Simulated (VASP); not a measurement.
# BAs in VASP: single point with r2SCAN

Aim: the single point of BAs with r2SCAN.

Program: VASP 6.6.1. These are calculated values, not measurements. Logs are shortened: lines on timing, memory, paths and dates and some standing lists are left out, and cuts for length are marked.

### Step 1. The cell of the first run

The cell holds a slab with vacuum, 2 atoms: a = 3.339 Å, b = 3.339 Å, c = 21.760 Å, α = 90.00°, β = 90.00°, γ = 120.00°.

### Step 2. Single point, r2SCAN

File POSCAR:

```
BAs
1.0
    3.3392200472      0.0000000000      0.0000000000
   -1.6696100236      2.8918493897      0.0000000000
    0.0000000000      0.0000000000     21.7600000000
B As
1 1
Direct
    0.3333333333      0.6666666667      0.6631674654
    0.0000000000      0.0000000000      0.6625681205
```

File INCAR.step1:

```
PREC = Accurate
ENCUT = 460
ISMEAR = 0
SIGMA = 0.04
LREAL = F
LASPH = T
NELM = 120
LDIPOL = T
IDIPOL = 3
DIPOL = 0.5 0.5 0.663
NBANDS = 11
GGA = PE
ALGO = Normal
EDIFF = 1E-5
LWAVE = T
LCHARG = F
GGA_COMPAT = F
NELMDL = -8
```

File INCAR.step2:

```
PREC = Accurate
ENCUT = 460
EDIFF = 1E-6
ISMEAR = 0
SIGMA = 0.04
LREAL = F
LASPH = T
NELM = 120
ALGO = Normal
ISIF = 2
LWAVE = F
LCHARG = F
LDIPOL = T
IDIPOL = 3
DIPOL = 0.5 0.5 0.663
METAGGA = R2SCAN
LMIXTAU = T
NBANDS = 11
ISTART = 1
GGA_COMPAT = F
```

File KPOINTS:

```
Automatic mesh
0
Gamma
  12 12 1
```

Potentials or basis: VASP PAW PBE potentials, release 64 (B, As).

Run with:

```sh
> cat potpaw_PBE.64/B/POTCAR potpaw_PBE.64/As/POTCAR > POTCAR
> cp INCAR.step1 INCAR
> mpirun -np 1 vasp_std > vasp.out
> cp INCAR.step2 INCAR
> mpirun -np 1 vasp_std > vasp.out
```

OUTCAR:

```text
PREC = Accurate
   ENCUT = 460
   EDIFF = 1E-6
   ISMEAR = 0
   LREAL = F
   LASPH = T
   NELM = 120
   ISIF = 2
   METAGGA = R2SCAN
   ISTART = 1

 ion  position               nearest neighbor table
   1  0.333  0.667  0.663-   2 1.93   2 1.93   2 1.93
   2  0.000  0.000  0.663-   1 1.93   1 1.93   1 1.93

  LATTYP: Found a hexagonal cell.
 ALAT       =     3.3392200472
 C/A-ratio  =     6.5164917832

  Lattice vectors:

 A1 = (   3.3392200472,   0.0000000000,   0.0000000000)
 A2 = (  -1.6696100236,   2.8918493897,   0.0000000000)
 A3 = (   0.0000000000,   0.0000000000,  21.7600000000)

Analysis of symmetry for initial positions (statically):
=====================================================================
 Subroutine PRICEL returns:
 Original cell was already a primitive cell.

 Routine SETGRP: Setting up the symmetry group for a
 hexagonal supercell.

 Subroutine GETGRP returns: Found  6 space group operations
 (whereof  6 operations were pure point group operations)
 out of a pool of 24 trial point group operations.

The static configuration has the point symmetry C_3v.

Analysis of symmetry for dynamics (positions and initial velocities):
=====================================================================
 Subroutine PRICEL returns:
 Original cell was already a primitive cell.

 Routine SETGRP: Setting up the symmetry group for a
 hexagonal supercell.

 Subroutine GETGRP returns: Found  6 space group operations
 (whereof  6 operations were pure point group operations)
 out of a pool of 24 trial point group operations.

The dynamic configuration has the point symmetry C_3v.

 Subroutine INISYM returns: Found  6 space group operations
 (whereof  6 operations are pure point group operations),
 and found     1 'primitive' translations

----------------------------------------------------------------------------------------

                                     Primitive cell

  volume of cell :     210.1259

  direct lattice vectors                    reciprocal lattice vectors
     3.339220047  0.000000000  0.000000000     0.299471130  0.172899737  0.000000000
    -1.669610024  2.891849390  0.000000000     0.000000000  0.345799475  0.000000000
     0.000000000  0.000000000 21.760000000     0.000000000  0.000000000  0.045955882

  length of vectors
     3.339220047  3.339220047 21.760000000     0.345799475  0.345799475  0.045955882

  position of ions in fractional coordinates (direct lattice)
     0.333333333  0.666666667  0.663167465
     0.000000000  0.000000000  0.662568120

  ion indices of the primitive-cell ions
   primitive index   ion index
                 1           1
                 2           2

----------------------------------------------------------------------------------------

 KPOINTS: Automatic mesh

Automatic generation of k-mesh.
 Grid dimensions read from file:
 generate k-points for:   12   12    1

 Generating k-lattice:

  Cartesian coordinates                     Fractional coordinates (reciprocal lattice)
     0.024955927  0.014408311  0.000000000     0.083333333  0.000000000  0.000000000
     0.000000000  0.028816623  0.000000000     0.000000000  0.083333333  0.000000000
     0.000000000  0.000000000  0.045955882     0.000000000  0.000000000  1.000000000

  Length of vectors
     0.028816623  0.028816623  0.045955882

  Shift w.r.t. Gamma in fractional coordinates (k-lattice)
     0.000000000  0.000000000  0.000000000

 Subroutine IBZKPT returns following result:
 ===========================================

 Found     19 irreducible k-points:

 Following reciprocal coordinates:
            Coordinates               Weight
  0.000000  0.000000  0.000000      1.000000
  0.083333  0.000000  0.000000      6.000000
  0.166667  0.000000  0.000000      6.000000
  0.250000  0.000000  0.000000      6.000000
  0.333333  0.000000  0.000000      6.000000
  0.416667  0.000000  0.000000      6.000000
[... 11 lines left out ...]
  0.333333  0.250000  0.000000     12.000000
  0.333333  0.333333  0.000000      2.000000
   k-points           NKPTS =     19   k-points in BZ     NKDIM =     19   number of bands    NBANDS=     11
   number of dos      NEDOS =    301   number of ions     NIONS =      2
   total plane-waves  NPLWV =  92160
   dimension x,y,z NGX =    24 NGY =   24 NGZ =  160
   dimension x,y,z NGXF=    48 NGYF=   48 NGZF=  320
   ions per type =               1   1
   NGX,Y,Z   is equivalent  to a cutoff of  11.95, 11.95, 12.22 a.u.
   NGXF,Y,Z  is equivalent  to a cutoff of  23.90, 23.90, 24.45 a.u.
 SYSTEM =  unknown system
   PREC   = accura    normal or accurate (medium, high low for compatibility)
   ISTART =      1    job   : 0-new  1-cont  2-samecut
   ICHARG =      0    charge: 1-file 2-atom 10-const
   ISPIN  =      1    spin polarized calculation?
   LNONCOLLINEAR =      F non collinear calculations
   LSORBIT =      F    spin-orbit coupling
   LASPH  =      T    aspherical Exc in radial PAW
   ENCUT  =  460.0 eV  33.81 Ry    5.81 a.u.   5.84  5.84 38.05*2*pi/ulx,y,z
   NELM   =    120;   NELMIN=  2; NELMDL=  0     # of ELM steps
   EDIFF  = 0.1E-05   stopping-criterion for ELM
   LREAL  =      F    real-space projection
   EDIFFG = 0.1E-04   stopping-criterion for IOM
   NSW    =      0    number of steps for IOM
   IBRION =     -1    ionic relax: 0-MD 1-quasi-New 2-CG
   NFREE  =      0    steps in history (QN), initial steepest desc. (CG)
   ISIF   =      2    stress and relaxation
   ISYM   =      2    0-nonsym 1-usesym 2-fastsym
   POTIM  = 0.5000    time-step for ionic-motion
   TEBEG  =    0.0;   TEEND  =   0.0 temperature during run
   PSTRESS=    0.0 pullay stress
   NELECT =       8.0000    total number of electrons
   NUPDOWN=      -1.0000    fix difference up-down
   EMIN   =  10.00;   EMAX   =-10.00  energy-range for DOS
   EFERMI =   0.00;   METHOD = LEGACY
   ISMEAR =     0;   SIGMA  =   0.04  broadening in eV -4-tet -1-fermi 0-gaus
   EFERMI_NEDOS =   21; number of points for ismear=-14 and -15
   IALGO  =     38    algorithm
   IMIX   =      4    mixing-type and parameters
     AMIX     =   0.40;   BMIX     =  1.00
     AMIX_MAG =   1.60;   BMIX_MAG =  1.00
  volume/ion in A,a.u.               =     105.06       709.00
  Fermi-wavevector in a.u.,A,eV,Ry     =   0.550738  1.040744  4.126813  0.303312
  Thomas-Fermi vector in A             =   1.582437
   LORBIT       =      0    0 simple, 1 ext, 2 COOP (PROOUT), +10 PAW based schemes
   METAGGA = R2SCAN    functional components
   LHFCALC =     F    Hartree Fock is set to
   AEXX    =    0.0000 exact exchange contribution
   IVDW    =     0    specifies the selected vdW correction
   LEPSILON=     F    determine dielectric tensor
   LRPA    =     F    only Hartree local field effects (RPA)
 non-spin polarized calculation
 Gauss-broadening in eV      SIGMA  =   0.04
  energy-cutoff  :      460.00
  volume of cell :      210.13
 maximum number of plane-waves:      4738
 NGX is ok and might be reduce to    24
   NGX = 11   NGY = 11   NGZ = 77

 number of electron       8.0000001 magnetization

 dipolmoment           0.000000      0.000000      0.000387 electrons x Angstroem

 Free energy of the ion-electron system (eV)
  ---------------------------------------------------
  ext. energy  EPLUGINS =         0.00000000
  ---------------------------------------------------
  free energy    TOTEN  =       -21.40580691 eV

  energy without entropy =      -21.40580691  energy(sigma->0) =      -21.40580691

 E-fermi :  -3.4995     XC(G=0):  -1.9556

 val. band max:       -3.6700780549   @ k =   0.3333   0.3333   0.0000
 cond. band min:      -2.7085244152   @ k =   0.3333   0.3333   0.0000
 fundamental gap:      0.9615536397
 Fermi energy:        -3.4994897642

 k-point     1 :       0.0000    0.0000    0.0000
  band No.  band energies     occupation
      1     -18.3570      2.00000
      2      -7.9383      2.00000
      3      -5.2075      2.00000
      4      -5.2075      2.00000
      5       0.3876      0.00000
      6       1.1078      0.00000
      7       1.4305      0.00000
      8       1.5434      0.00000
      9       1.5957      0.00000
     10       1.5957      0.00000
     11       2.4495      0.00000

 k-point     2 :       0.0833    0.0000    0.0000
  band No.  band energies     occupation
      1     -18.2514      2.00000
      2      -7.8191      2.00000
      3      -5.8710      2.00000
      4      -5.4406      2.00000
      5       0.5114      0.00000
      6       1.0426      0.00000
      7       1.5536      0.00000
      8       1.6598      0.00000
      9       2.0583      0.00000
     10       2.1067      0.00000
     11       2.5702      0.00000

 k-point     3 :       0.1667    0.0000    0.0000
  band No.  band energies     occupation
      1     -17.9378      2.00000
      2      -7.4648      2.00000
      3      -7.3409      2.00000
      4      -5.9790      2.00000
      5       0.5499      0.00000
      6       0.9439      0.00000
      7       1.9181      0.00000
      8       2.0340      0.00000
      9       2.8889      0.00000
     10       3.1296      0.00000
     11       3.3037      0.00000

 k-point     4 :       0.2500    0.0000    0.0000
  band No.  band energies     occupation
      1     -17.4286      2.00000
      2      -9.0122      2.00000
      3      -6.8875      2.00000
      4      -6.5688      2.00000
      5       0.0725      0.00000
      6       1.5242      0.00000
      7       1.6512      0.00000
      8       2.5686      0.00000
      9       2.6579      0.00000
     10       3.5772      0.00000
     11       3.7809      0.00000

 k-point     5 :       0.3333    0.0000    0.0000
  band No.  band energies     occupation
      1     -16.7591      2.00000
      2     -10.6012      2.00000
      3      -7.0566      2.00000
      4      -6.1199      2.00000
      5      -0.3367      0.00000
      6       0.0581      0.00000
      7       2.3909      0.00000
      8       3.4145      0.00000
      9       3.5299      0.00000
     10       4.4204      0.00000
     11       4.6432      0.00000
[... 141 lines left out ...]
 k-point    16 :       0.4167    0.1667    0.0000
  band No.  band energies     occupation
      1     -15.4297      2.00000
      2     -12.2949      2.00000
      3      -8.8604      2.00000
      4      -4.4198      2.00000
      5      -2.1387      0.00000
      6       1.3880      0.00000
      7       4.2686      0.00000
      8       4.7327      0.00000
      9       5.4301      0.00000
     10       6.2937      0.00000
     11       6.3618      0.00000

 k-point    17 :       0.2500    0.2500    0.0000
  band No.  band energies     occupation
      1     -15.8300      2.00000
      2     -11.4480      2.00000
      3      -9.1931      2.00000
      4      -4.9787      2.00000
      5      -1.2993      0.00000
      6       2.7202      0.00000
      7       3.7435      0.00000
      8       3.9063      0.00000
      9       4.5660      0.00000
     10       4.9180      0.00000
     11       5.0324      0.00000

 k-point    18 :       0.3333    0.2500    0.0000
  band No.  band energies     occupation
      1     -15.2952      2.00000
      2     -12.0632      2.00000
      3      -9.6726      2.00000
      4      -4.1774      2.00000
      5      -2.2254      0.00000
      6       2.9965      0.00000
      7       3.5311      0.00000
      8       4.7836      0.00000
      9       5.6803      0.00000
     10       6.1576      0.00000
     11       6.1639      0.00000

 k-point    19 :       0.3333    0.3333    0.0000
  band No.  band energies     occupation
      1     -15.0771      2.00000
      2     -12.1432      2.00000
      3     -10.0746      2.00000
      4      -3.6701      2.00000
      5      -2.7085      0.00000
      6       3.2020      0.00000
      7       3.7018      0.00000
      8       5.5355      0.00000
      9       6.3158      0.00000
     10       6.7818      0.00000
     11       7.2098      0.00000

------------------------ aborting loop because EDIFF is reached ----------------------------------------

 vacuum level on the upper side and lower side of the slab       (xc-potential included)        -0.020        -0.030

  FORCE on cell =-STRESS in cart. coord.  units (eV):
  Direction    XX          YY          ZZ          XY          YZ          ZX
  --------------------------------------------------------------------------------------
  -------------------------------------------------------------------------------------
  Total        0.9610119      0.9610119     -0.0086887      0.0000000      0.0000000      0.0000000
  in kB        7.3275661      7.3275661     -0.0662500      0.0000000      0.0000000      0.0000000
  external PRESSURE =       4.8629608 kB  Pullay stress =       0.0000000 kB

 VOLUME and BASIS-vectors are now :
 -----------------------------------------------------------------------------
  energy-cutoff  :      460.00
  volume of cell :      210.13
      direct lattice vectors                 reciprocal lattice vectors
     3.339220047  0.000000000  0.000000000     0.299471130  0.172899737  0.000000000
    -1.669610024  2.891849390  0.000000000     0.000000000  0.345799475  0.000000000
     0.000000000  0.000000000 21.760000000     0.000000000  0.000000000  0.045955882

 POSITION                                       TOTAL-FORCE (eV/Angst)
 -----------------------------------------------------------------------------------
     -0.00000      1.92790     14.43052         0.000000      0.000000     -0.015792
      0.00000      0.00000     14.41748        -0.000000     -0.000000      0.015792
 -----------------------------------------------------------------------------------
    total drift:                                0.000000      0.000000      0.000068

  FREE ENERGIE OF THE ION-ELECTRON SYSTEM (eV)
  ---------------------------------------------------
  free  energy   TOTEN  =       -21.4058069134 eV

  energy  without entropy=      -21.4058069134  energy(sigma->0) =      -21.40580691

 vacuum level on the upper side and lower side of the slab         1.356         1.345
```

It took 3.9 min on 1 thread of Intel Xeon 8481C, shared host; peak memory 0.33 GiB.

Results:

- Free energy: -21.4058 eV
- Largest force: 0.016 eV/Å
- Band gap on the k mesh: 0.96 eV

Forces on the atoms (eV/Å):
```
B    0.000  0.000 -0.016
As   0.000  0.000  0.016
```

Levels at points of the mesh, in eV from the valence-band top:
```csv
k point,band 2,band 3,band 4,band 5,band 6,band 7
"(0.00, 0.00, 0.00)",-4.27,-1.54,-1.54,4.06,4.78,5.10
"(0.50, 0.00, 0.00)",-8.81,-3.81,-1.11,1.66,2.98,8.14
```

Caveat: the PAW data sets were made with another functional, which shifts forces and pressure a little.
